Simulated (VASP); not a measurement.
# Li2O (I4/mmm) in VASP: single point with r2SCAN

Aim: the single point of Li2O with r2SCAN.

Everything below comes from runs of VASP 6.6.1. Logs are shortened: lines on timing, memory, paths and dates and some standing lists are left out, and cuts for length are marked.

### Step 1. The cell of the first run

It takes space group I4/mmm (No. 139, tetragonal). The conventional cell has a = 3.233 Å, b = 3.233 Å, c = 4.446 Å, α = 90.00°, β = 90.00°, γ = 90.00°. O (site symmetry 4/mmm) has 8 Li at 1.96 Å within 2.6 Å. Li (site symmetry -4m2) has 4 O at 1.96 Å and 6 Li at 2.22 to 2.29 Å within 2.6 Å.

### Step 2. Single point, r2SCAN (uniaxial x strain -2.8%)

Input file POSCAR:

```
Li2O
1.0
    0.0000000000      2.2863684468      2.2863684468
    2.2228074039      0.0000000000      2.2863684468
    2.2228074039      2.2863684468      0.0000000000
O Li
1 2
Direct
    0.0000000000      0.0000000000      0.0000000000
    0.2500000000      0.2500000000      0.2500000000
    0.7500000000      0.7500000000      0.7500000000
```

Input file INCAR.step1:

```
SYSTEM = Li2O
PREC = Accurate
ENCUT = 520
ISMEAR = 0
SIGMA = 0.01
LREAL = .False.
LASPH = .True.
NELM = 60
NBANDS = 13
GGA = PE
ALGO = Normal
EDIFF = 1E-4
LWAVE = .True.
LCHARG = .False.
```

Input file INCAR.step2:

```
SYSTEM = Li2O
PREC = Accurate
ENCUT = 520
EDIFF = 1E-6
ISMEAR = 0
SIGMA = 0.01
LREAL = .False.
LASPH = .True.
NELM = 60
ALGO = Normal
ISIF = 2
LWAVE = .False.
LCHARG = .False.
METAGGA = R2SCAN
LMIXTAU = .True.
NBANDS = 13
ISTART = 1
```

Input file KPOINTS:

```
Automatic mesh
0
Gamma
  10 10 10
  0 0 0
```

Potentials or basis: VASP PAW PBE potentials, release 64 (O, Li_sv).

Started as:

```sh
cat potpaw_PBE.64/O/POTCAR potpaw_PBE.64/Li_sv/POTCAR > POTCAR
cp INCAR.step1 INCAR
mpirun -np 1 vasp_std > vasp.out
cp INCAR.step2 INCAR
mpirun -np 1 vasp_std > vasp.out
```

OUTCAR:

```text
SYSTEM = Li2O
   PREC = Accurate
   ENCUT = 520
   EDIFF = 1E-6
   ISMEAR = 0
   LREAL = .False.
   LASPH = .True.
   NELM = 60
   ISIF = 2
   METAGGA = R2SCAN
   ISTART = 1

 ion  position               nearest neighbor table
   1  0.000  0.000  0.000-   3 1.96   3 1.96   3 1.96   2 1.96   3 1.96   2 1.96   2 1.96   2 1.96

   2  0.250  0.250  0.250-   1 1.96   1 1.96   1 1.96   1 1.96   3 2.22   3 2.22   3 2.29   3 2.29
                             3 2.29   3 2.29
   3  0.750  0.750  0.750-   1 1.96   1 1.96   1 1.96   1 1.96   2 2.22   2 2.22   2 2.29   2 2.29
                             2 2.29   2 2.29

  LATTYP: Found a body centered tetragonal cell.
 ALAT       =     3.2334132660
 C/A-ratio  =     1.3748984253

  Lattice vectors:

 A1 = (  -2.2228074039,   0.0000000000,  -2.2863684468)
 A2 = (  -2.2228074039,   0.0000000000,   2.2863684468)
 A3 = (   2.2228074039,   2.2863684468,   0.0000000000)

Analysis of symmetry for initial positions (statically):
=====================================================================
 Subroutine PRICEL returns:
 Original cell was already a primitive cell.

 Routine SETGRP: Setting up the symmetry group for a
 body centered tetragonal supercell.

 Subroutine GETGRP returns: Found 16 space group operations
 (whereof 16 operations were pure point group operations)
 out of a pool of 16 trial point group operations.

The static configuration has the point symmetry D_4h.

Analysis of symmetry for dynamics (positions and initial velocities):
=====================================================================
 Subroutine PRICEL returns:
 Original cell was already a primitive cell.

 Routine SETGRP: Setting up the symmetry group for a
 body centered tetragonal supercell.

 Subroutine GETGRP returns: Found 16 space group operations
 (whereof 16 operations were pure point group operations)
 out of a pool of 16 trial point group operations.

The dynamic configuration has the point symmetry D_4h.

 Subroutine INISYM returns: Found 16 space group operations
 (whereof 16 operations are pure point group operations),
 and found     1 'primitive' translations

----------------------------------------------------------------------------------------

                                     Primitive cell

  volume of cell :      23.2394

  direct lattice vectors                    reciprocal lattice vectors
     0.000000000  2.286368447  2.286368447    -0.224940766  0.218687413  0.218687413
     2.222807404  0.000000000  2.286368447     0.224940766 -0.218687413  0.218687413
     2.222807404  2.286368447  0.000000000     0.224940766  0.218687413 -0.218687413

  length of vectors
     3.233413266  3.188785573  3.188785573     0.382422171  0.382422171  0.382422171

  position of ions in fractional coordinates (direct lattice)
     0.000000000  0.000000000  0.000000000
     0.250000000  0.250000000  0.250000000
     0.750000000  0.750000000  0.750000000

  ion indices of the primitive-cell ions
   primitive index   ion index
                 1           1
                 2           2
                 3           3

----------------------------------------------------------------------------------------

 KPOINTS: Automatic mesh

Automatic generation of k-mesh.
 Grid dimensions read from file:
 generate k-points for:   10   10   10

 Generating k-lattice:

  Cartesian coordinates                     Fractional coordinates (reciprocal lattice)
    -0.022494077  0.021868741  0.021868741     0.100000000 -0.000000000 -0.000000000
     0.022494077 -0.021868741  0.021868741     0.000000000  0.100000000  0.000000000
     0.022494077  0.021868741 -0.021868741     0.000000000  0.000000000  0.100000000

  Length of vectors
     0.038242217  0.038242217  0.038242217

  Shift w.r.t. Gamma in fractional coordinates (k-lattice)
     0.000000000  0.000000000  0.000000000

 Subroutine IBZKPT returns following result:
 ===========================================

 Found    102 irreducible k-points:

 Following reciprocal coordinates:
            Coordinates               Weight
  0.000000  0.000000  0.000000      1.000000
  0.100000  0.000000  0.000000      8.000000
  0.200000  0.000000  0.000000      8.000000
  0.300000 -0.000000 -0.000000      8.000000
  0.400000  0.000000  0.000000      8.000000
  0.500000 -0.000000 -0.000000      4.000000
[... 16 lines left out ...]
  0.300000  0.300000  0.000000      4.000000
  0.400000  0.300000  0.000000     16.000000
 [... further k-points ...]
   k-points           NKPTS =    102   k-points in BZ     NKDIM =    102   number of bands    NBANDS=     13
   number of dos      NEDOS =    301   number of ions     NIONS =      3
   total plane-waves  NPLWV =  13824
   dimension x,y,z NGX =    24 NGY =   24 NGZ =   24
   dimension x,y,z NGXF=    48 NGYF=   48 NGZF=   48
   ions per type =               1   2
   NGX,Y,Z   is equivalent  to a cutoff of  12.34, 12.51, 12.51 a.u.
   NGXF,Y,Z  is equivalent  to a cutoff of  24.68, 25.02, 25.02 a.u.
 SYSTEM =  Li2O
   PREC   = accura    normal or accurate (medium, high low for compatibility)
   ISTART =      1    job   : 0-new  1-cont  2-samecut
   ICHARG =      0    charge: 1-file 2-atom 10-const
   ISPIN  =      1    spin polarized calculation?
   LNONCOLLINEAR =      F non collinear calculations
   LSORBIT =      F    spin-orbit coupling
   LASPH  =      T    aspherical Exc in radial PAW
   ENCUT  =  520.0 eV  38.22 Ry    6.18 a.u.   6.01  5.93  5.93*2*pi/ulx,y,z
   NELM   =     60;   NELMIN=  2; NELMDL=  0     # of ELM steps
   EDIFF  = 0.1E-05   stopping-criterion for ELM
   LREAL  =      F    real-space projection
   EDIFFG = 0.1E-04   stopping-criterion for IOM
   NSW    =      0    number of steps for IOM
   IBRION =     -1    ionic relax: 0-MD 1-quasi-New 2-CG
   NFREE  =      0    steps in history (QN), initial steepest desc. (CG)
   ISIF   =      2    stress and relaxation
   ISYM   =      2    0-nonsym 1-usesym 2-fastsym
   POTIM  = 0.5000    time-step for ionic-motion
   TEBEG  =    0.0;   TEEND  =   0.0 temperature during run
   PSTRESS=    0.0 pullay stress
   NELECT =      12.0000    total number of electrons
   NUPDOWN=      -1.0000    fix difference up-down
   EMIN   =  10.00;   EMAX   =-10.00  energy-range for DOS
   EFERMI =   0.00;   METHOD = LEGACY
   ISMEAR =     0;   SIGMA  =   0.01  broadening in eV -4-tet -1-fermi 0-gaus
   EFERMI_NEDOS =   21; number of points for ismear=-14 and -15
   IALGO  =     38    algorithm
   IMIX   =      4    mixing-type and parameters
     AMIX     =   0.40;   BMIX     =  1.00
     AMIX_MAG =   1.60;   BMIX_MAG =  1.00
  volume/ion in A,a.u.               =       7.75        52.28
  Fermi-wavevector in a.u.,A,eV,Ry     =   1.313390  2.481948 23.469971  1.724994
  Thomas-Fermi vector in A             =   2.443716
   LORBIT       =      0    0 simple, 1 ext, 2 COOP (PROOUT), +10 PAW based schemes
   METAGGA = R2SCAN    functional components
   LHFCALC =     F    Hartree Fock is set to
   AEXX    =    0.0000 exact exchange contribution
   IVDW    =     0    specifies the selected vdW correction
   LEPSILON=     F    determine dielectric tensor
   LRPA    =     F    only Hartree local field effects (RPA)
 non-spin polarized calculation
 Gauss-broadening in eV      SIGMA  =   0.01
  energy-cutoff  :      520.00
  volume of cell :       23.24
 maximum number of plane-waves:       637
   NGX = 13   NGY = 11   NGZ = 11

 number of electron      12.0000004 magnetization

 Free energy of the ion-electron system (eV)
  ---------------------------------------------------
  ext. energy  EPLUGINS =         0.00000000
  ---------------------------------------------------
  free energy    TOTEN  =       -16.81293601 eV

  energy without entropy =      -16.81293601  energy(sigma->0) =      -16.81293601

 E-fermi :   1.4123     XC(G=0): -10.5435

 val. band max:        1.3251989445   @ k =   0.0000   0.0000   0.0000
 cond. band min:       6.9881798032   @ k =   0.0000   0.5000   0.5000
 fundamental gap:      5.6629808587
 Fermi energy:         1.4123017994

 k-point     1 :       0.0000    0.0000    0.0000
  band No.  band energies     occupation
      1     -42.9836      2.00000
      2     -42.5975      2.00000
      3     -15.1927      2.00000
      4       1.2397      2.00000
      5       1.2397      2.00000
      6       1.3252      2.00000
      7       7.8682      0.00000
      8      14.5502      0.00000
      9      14.8328      0.00000
     10      14.8332      0.00000
     11      21.7905      0.00000
     12      21.7911      0.00000
     13      22.8300      0.00000

 k-point     2 :       0.1000    0.0000    0.0000
  band No.  band energies     occupation
      1     -42.9723      2.00000
      2     -42.6054      2.00000
      3     -15.1751      2.00000
      4       0.9264      2.00000
      5       1.1845      2.00000
      6       1.2544      2.00000
      7       8.1293      0.00000
      8      14.6498      0.00000
      9      14.9501      0.00000
     10      14.9715      0.00000
     11      20.5922      0.00000
     12      21.1263      0.00000
     13      22.6331      0.00000

 k-point     3 :       0.2000    0.0000    0.0000
  band No.  band energies     occupation
      1     -42.9403      2.00000
      2     -42.6288      2.00000
      3     -15.1278      2.00000
      4       0.1327      2.00000
      5       1.0455      2.00000
      6       1.1379      2.00000
      7       8.8098      0.00000
      8      14.6767      0.00000
      9      15.1525      0.00000
     10      15.2351      0.00000
     11      19.6705      0.00000
     12      20.0538      0.00000
     13      23.6059      0.00000
[... 305 lines left out ...]
 k-point    23 :       0.3000    0.3000    0.0000
  band No.  band energies     occupation
      1     -42.8895      2.00000
      2     -42.6615      2.00000
      3     -15.0487      2.00000
      4       0.0086      2.00000
      5       0.2818      2.00000
      6       0.3100      2.00000
      7       8.1654      0.00000
      8      15.5081      0.00000
      9      16.1189      0.00000
     10      16.7131      0.00000
     11      17.3479      0.00000
     12      24.9828      0.00000
     13      26.8231      0.00000

 k-point    24 :       0.4000    0.3000    0.0000
  band No.  band energies     occupation
      1     -42.8627      2.00000
      2     -42.6812      2.00000
      3     -15.0125      2.00000
      4      -0.3959      2.00000
      5       0.1481      2.00000
      6       0.2070      2.00000
      7       8.0867      0.00000
      8      15.4820      0.00000
      9      16.1702      0.00000
     10      17.2012      0.00000
     11      18.2100      0.00000
     12      24.6216      0.00000
     13      25.8308      0.00000

 [... further k-points ...]

------------------------ aborting loop because EDIFF is reached ----------------------------------------

  FORCE on cell =-STRESS in cart. coord.  units (eV):
  Direction    XX          YY          ZZ          XY          YZ          ZX
  --------------------------------------------------------------------------------------
  -------------------------------------------------------------------------------------
  Total        0.9824168      0.1719519      0.1719519      0.0000000      0.0000000      0.0000000
  in kB       67.7301604     11.8547770     11.8547770      0.0000000      0.0000000      0.0000000
  external PRESSURE =      30.4799048 kB  Pullay stress =       0.0000000 kB

 VOLUME and BASIS-vectors are now :
 -----------------------------------------------------------------------------
  energy-cutoff  :      520.00
  volume of cell :       23.24
      direct lattice vectors                 reciprocal lattice vectors
     0.000000000  2.286368447  2.286368447    -0.224940766  0.218687413  0.218687413
     2.222807404  0.000000000  2.286368447     0.224940766 -0.218687413  0.218687413
     2.222807404  2.286368447  0.000000000     0.224940766  0.218687413 -0.218687413

 POSITION                                       TOTAL-FORCE (eV/Angst)
 -----------------------------------------------------------------------------------
      0.00000      0.00000      0.00000         0.000000     -0.000000      0.000000
      1.11140      1.14318      1.14318        -0.000000      0.000000     -0.000000
      3.33421      3.42955      3.42955         0.000000      0.000000     -0.000000
 -----------------------------------------------------------------------------------
    total drift:                               -0.000000      0.000000      0.000000

  FREE ENERGIE OF THE ION-ELECTRON SYSTEM (eV)
  ---------------------------------------------------
  free  energy   TOTEN  =       -16.8129360119 eV

  energy  without entropy=      -16.8129360119  energy(sigma->0) =      -16.81293601
```

Run time: 90 s. Hardware: 1 thread of AMD EPYC 7R43 (Zen 3), shared host; peak memory 0.11 GiB.

What came out:

- Free energy: -16.8129 eV
- Band gap on the k mesh: 5.66 eV, indirect (least direct gap 6.54 eV)

Levels at points of the mesh, in eV from the valence-band top:
| k point | band 4 | band 5 | band 6 | band 7 | band 8 | band 9 |
| --- | --- | --- | --- | --- | --- | --- |
| (0.00, 0.00, 0.00) | -0.09 | -0.09 | 0.00 | 6.54 | 13.22 | 13.51 |
| (0.50, 0.00, 0.00) | -2.91 | -0.61 | -0.46 | 10.43 | 11.44 | 13.13 |
| (0.50, 0.50, 0.00) | -1.67 | -1.49 | -1.48 | 5.76 | 14.99 | 15.67 |
| (0.00, 0.50, 0.50) | -1.64 | -1.64 | -1.60 | 5.66 | 15.19 | 15.19 |

Caveat: the cell differs from its parent crystal (uniaxial x strain -2.8%); the cutoff is under 1.25 times the usual one of these potentials, so pressure, stress and relaxed cells hold a basis-set (Pulay) error; the PAW data sets were made with another functional, which shifts forces and pressure a little.
